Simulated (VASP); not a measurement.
Wanted: the native input for a VASP 6.6.1 run.

* Task: single point
* Functional: PBE
* Dispersion: D3(BJ)
* Potentials or basis: VASP PAW PBE potentials, release 64 (Ga_d, P)
* Cutoff: 400 eV
* k mesh: 9 × 9 × 1
* Occupations: gaussian, width 0.02 eV
* Spin: no spin polarisation
* Dipole correction: yes
* Further INCAR settings: ALGO = Normal; EDIFF = 1e-06; NBANDS = 16; NELMDL = -8

The structure of GaP lies in POSCAR:

```
GaP
1.0
    3.9860000000      0.0000000000      0.0000000000
   -1.9930000000      3.4519772595      0.0000000000
    0.0000000000      0.0000000000     28.0000000000
Ga P
1 1
Direct
    0.3333333333      0.6666666667      0.5127500000
    0.6666666667      0.3333333333      0.4872500000
```

One way to write it, as run:

INCAR

```
SYSTEM = GaP
PREC     = Accurate       ! precision mode
ENCUT    = 400            ! plane-wave cutoff, eV
EDIFF    = 1E-6           ! SCF threshold, eV
ISMEAR   = 0              ! smearing method
SIGMA    = 0.02           ! smearing width, eV
LREAL    = .False.        ! projectors in reciprocal space
LASPH    = .True.         ! aspherical terms in the spheres
NELM     = 120            ! most SCF steps
ALGO     = Normal         ! electronic algorithm
ISIF     = 2              ! what is computed and relaxed
LWAVE    = .False.        ! write WAVECAR
LCHARG   = .False.        ! write CHGCAR
LDIPOL   = .True.       
IDIPOL   = 3            
DIPOL    = 0.5 0.5 0.500
GGA      = PE             ! functional
IVDW     = 12             ! dispersion correction
NBANDS   = 16             ! bands
GGA_COMPAT= .False.      
NELMDL   = -8
```

KPOINTS

```
regular mesh
0
Gamma
  9 9 1
  0 0 0
```

Potentials or basis: VASP PAW PBE potentials, release 64 (Ga_d, P).

The run is started by

```console
$ cat potpaw_PBE.64/Ga_d/POTCAR potpaw_PBE.64/P/POTCAR > POTCAR
$ mpirun -np 1 vasp_std > vasp.out
```

It gave:

```json
{"Largest force": "1.009 eV/Å", "Band gap on the k mesh": "1.67 eV", "Dispersion energy per atom": "-0.121 eV"}
```

Run time: 2 min on 1 thread of Intel Xeon 8481C (shared host), peak memory 0.4 GiB.
